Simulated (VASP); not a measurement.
# Ir (I4_1/amd) in VASP: a series of runs, part 2 of 2

VASP 6.6.1.

### Step 3. Relaxation of shape and atoms at fixed volume, PBE

This run uses another cell than the first one, of 13.62 Å³/atom.

INCAR reads:

```
SYSTEM = Ir
PREC     = Accurate       ! precision mode
ENCUT    = 600            ! plane-wave cutoff, eV
EDIFF    = 1E-7           ! SCF threshold, eV
ISMEAR   = -1             ! smearing method
SIGMA    = 0.05           ! smearing width, eV
LREAL    = .False.        ! projectors in reciprocal space
LASPH    = .True.         ! aspherical terms in the spheres
NELM     = 100            ! most SCF steps
ALGO     = Normal         ! electronic algorithm
ISIF     = 4              ! what is computed and relaxed
LWAVE    = .False.        ! write WAVECAR
LCHARG   = .False.        ! write CHGCAR
GGA      = PE             ! functional
IBRION   = 2              ! ionic algorithm
NSW      = 50             ! ionic steps
EDIFFG   = -0.005         ! ionic threshold
```

KPOINTS reads:

```
Automatic mesh
0
Gamma
  18 18 18
  0 0 0
```

POSCAR reads:

```
Ir
1.0
   -2.2893264684      2.2893264684      1.2995746840
    2.2893264684     -2.2893264684      1.2995746840
    2.2893264684      2.2893264684     -1.2995746840
Ir
2
Direct
   -0.3750000000     -0.1250000000     -0.2500000000
    0.3750000000      0.1250000000      0.2500000000
```

Potentials or basis: VASP PAW PBE potentials, release 64 (Ir).

Launch:

```bash
$ cat potpaw_PBE.64/Ir/POTCAR > POTCAR
$ mpirun -np 1 vasp_std > vasp.out
```

OUTCAR:

```text
SYSTEM = Ir
   PREC = Accurate
   ENCUT = 600
   EDIFF = 1E-7
   ISMEAR = -1
   LREAL = .False.
   LASPH = .True.
   NELM = 100
   ISIF = 4
   GGA = PE
   IBRION = 2
   NSW = 50
   EDIFFG = -0.005

 ion  position               nearest neighbor table
   1  0.625  0.875  0.750-   2 2.38   2 2.38   2 2.38   2 2.38   2 3.01   2 3.01   2 3.01   2 3.01

   2  0.375  0.125  0.250-   1 2.38   1 2.38   1 2.38   1 2.38   1 3.01   1 3.01   1 3.01   1 3.01

  LATTYP: Found a body centered tetragonal cell.
 ALAT       =     4.5786529368
 C/A-ratio  =     0.5676668234

  Lattice vectors:

 A1 = (  -2.2893264684,   2.2893264684,   1.2995746840)
 A2 = (   2.2893264684,  -2.2893264684,   1.2995746840)
 A3 = (   2.2893264684,   2.2893264684,  -1.2995746840)

[... 304 lines left out ...]
      2       2.4127      2.00000
      3       3.7601      2.00000
      4       4.6685      2.00000
      5       5.5704      2.00000
      6       9.6356      2.00000
      7       9.6356      2.00000
      8       9.7168      2.00000
      9       9.7168      2.00000
     10      12.9576      0.00000
     11      14.5939      0.00000
     12      16.8399      0.00000
     13      16.8399      0.00000
[... 354 lines left out ...]
  band No.  band energies     occupation
      1       1.0758      2.00000
      2       3.1748      2.00000
      3       4.1358      2.00000
      4       5.5169      2.00000
      5       6.1070      2.00000
      6       7.4613      2.00000
      7       8.4910      2.00000
      8       9.3245      2.00000
      9       9.9151      2.00000
     10      12.2738      0.00000
     11      13.4747      0.00000
     12      17.9299      0.00000
     13      19.5958      0.00000

 [... further k-points ...]

------------------------ aborting loop because EDIFF is reached ----------------------------------------

  FORCE on cell =-STRESS in cart. coord.  units (eV):
  Direction    XX          YY          ZZ          XY          YZ          ZX
  --------------------------------------------------------------------------------------
  -------------------------------------------------------------------------------------
  Total       12.5279380     12.5279380     12.5382688     -0.0000000      0.0000000      0.0000000
  in kB      736.7387035    736.7387035    737.3462299     -0.0000000      0.0000000      0.0000000
  external PRESSURE =     736.9412123 kB  Pullay stress =       0.0000000 kB
[... 17 lines left out ...]
  FREE ENERGIE OF THE ION-ELECTRON SYSTEM (eV)
  ---------------------------------------------------
  free  energy   TOTEN  =       -15.3646636311 eV

  energy  without entropy=      -15.3508025095  energy(sigma->0) =      -15.35773307

 reached required accuracy - stopping structural energy minimisation
```

OSZICAR:

```text
N       E                     dE             d eps       ncg     rms          rms(c)
DAV:   1     0.166284216615E+03    0.16628E+03   -0.93843E+03 12480   0.157E+03
DAV:   2    -0.906344323980E+01   -0.17535E+03   -0.16245E+03 12678   0.389E+02
[... 30 lines left out ...]
   3 F= -.15364662E+02 E0= -.15357736E+02  d E =-.119428E-01
       N       E                     dE             d eps       ncg     rms          rms(c)
DAV:   1    -0.153646726149E+02   -0.11082E-04   -0.48585E-04 12835   0.194E-01    0.165E-02
DAV:   2    -0.153646654665E+02    0.71484E-05   -0.88360E-06 15047   0.356E-02    0.704E-03
DAV:   3    -0.153646636272E+02    0.18393E-05   -0.36000E-06 13612   0.167E-02    0.172E-03
DAV:   4    -0.153646636311E+02   -0.38867E-08   -0.21313E-07 10125   0.630E-03
   4 F= -.15364664E+02 E0= -.15357733E+02  d E =-.119448E-01
```

It took 3.3 min on 1 thread of Intel Xeon 6975P-C (Granite Rapids), shared host; peak memory 0.33 GiB.

What came out:

```
Free energy               : -15.3647 eV
Energy gained by relaxing : 6.0 meV/atom
Ionic steps               : 4
Pressure after relaxing   : 73.7 GPa
Band gap on the k mesh    : zero (bands 9 and 10 overlap by 3.56 eV)
```

The path:
```tsv
step	energy change (eV)	largest force (eV/Å)	pressure (GPa)	volume (Å³)
1	0.0000	0.0000	74.41	27.24
2	0.0318	0.0000	73.44	27.24
3	-0.0119	0.0000	73.70	27.24
4	-0.0119	0.0000	73.69	27.24
```

Final structure:
```
CELL_PARAMETERS angstrom
-2.30264 2.30264 1.28459
2.30264 -2.30264 1.28459
2.30264 2.30264 -1.28459
ATOMIC_POSITIONS crystal
Ir 0.62500 0.87500 0.75000
Ir 0.37500 0.12500 0.25000
```

Levels at points of the mesh, in eV from the Fermi level:
```csv
k point,band 7,band 8,band 9,band 10,band 11,band 12
"(0.00, 0.00, 0.00)",-1.33,-1.25,-1.25,1.99,3.63,5.88
"(0.50, 0.00, 0.00)",-2.01,-0.82,0.67,0.93,3.61,6.66
"(0.50, 0.50, 0.00)",-2.38,-2.38,0.16,0.16,0.74,0.74
"(0.50, 0.50, 0.50)",-1.41,-1.41,-0.73,-0.73,-0.68,-0.68
```

Caveat: spin-orbit coupling is left out, which moves the levels of the heavy elements.

### Step 4. Relaxation of shape and atoms at fixed volume, PBE

This run uses another cell than the first one, of 14.92 Å³/atom.

INCAR reads:

```
  PREC = Accurate
  ENCUT = 600
  EDIFF = 1E-6
  ISMEAR = -1
  SIGMA = 0.05
  LREAL = False
  LASPH = True
  NELM = 100
  ALGO = Normal
  ISIF = 4
  LWAVE = False
  LCHARG = False
  GGA = PE
  IBRION = 2
  NSW = 50
  EDIFFG = -0.005
```

KPOINTS reads:

```
Automatic mesh
0
Gamma
  18 18 18
```

POSCAR reads:

```
Ir
1.0
   -2.3598111196      2.3598111196      1.3395864820
    2.3598111196     -2.3598111196      1.3395864820
    2.3598111196      2.3598111196     -1.3395864820
Ir
2
Direct
   -0.3750000000     -0.1250000000     -0.2500000000
    0.3750000000      0.1250000000      0.2500000000
```

Launch:

```bash
$ cat potpaw_PBE.64/Ir/POTCAR > POTCAR
$ mpirun -np 1 vasp_std > vasp.out
```

It took 3.1 min on 1 thread of Intel Xeon 6975P-C (Granite Rapids), shared host; peak memory 0.35 GiB.

The run converged. Its results:

```
Free energy               : -16.1608 eV
Energy gained by relaxing : 1.5 meV/atom
Ionic steps               : 3
Pressure after relaxing   : 28.3 GPa
Band gap on the k mesh    : zero (bands 9 and 10 overlap by 3.12 eV)
```

The path:
| step | energy change (eV) | largest force (eV/Å) | pressure (GPa) | volume (Å³) |
| --- | --- | --- | --- | --- |
| 1 | 0.0000 | 0.0000 | 28.65 | 29.84 |
| 2 | 0.0013 | 0.0000 | 27.98 | 29.84 |
| 3 | -0.0031 | 0.0000 | 28.28 | 29.84 |

Final structure:
```yaml
crystal:
  lattice:
    - [-2.36778, 2.36778, 1.33059]
    - [2.36778, -2.36778, 1.33059]
    - [2.36778, 2.36778, -1.33059]
  atoms:
    - { symbol: Ir, position: [0.62500, 0.87500, 0.75000] }
    - { symbol: Ir, position: [0.37500, 0.12500, 0.25000] }
```

Levels at points of the mesh, in eV from the Fermi level:
| k point | band 5 | band 6 | band 7 | band 8 | band 9 | band 10 | band 11 | band 12 | band 13 |
| --- | --- | --- | --- | --- | --- | --- | --- | --- | --- |
| (0.00, 0.00, 0.00) | -4.68 | -1.21 | -1.21 | -1.13 | -1.13 | 1.70 | 3.12 | 5.67 | 5.67 |
| (0.50, 0.00, 0.00) | -3.00 | -2.46 | -1.83 | -0.68 | 0.57 | 0.84 | 3.07 | 5.71 | 7.27 |
| (0.50, 0.50, 0.00) | -3.98 | -3.98 | -2.16 | -2.16 | 0.13 | 0.13 | 0.66 | 0.66 | 13.05 |
| (0.50, 0.50, 0.50) | -1.64 | -1.64 | -1.05 | -1.05 | -0.74 | -0.74 | -0.65 | -0.65 | 6.88 |

Caveat: spin-orbit coupling is left out, which moves the levels of the heavy elements.
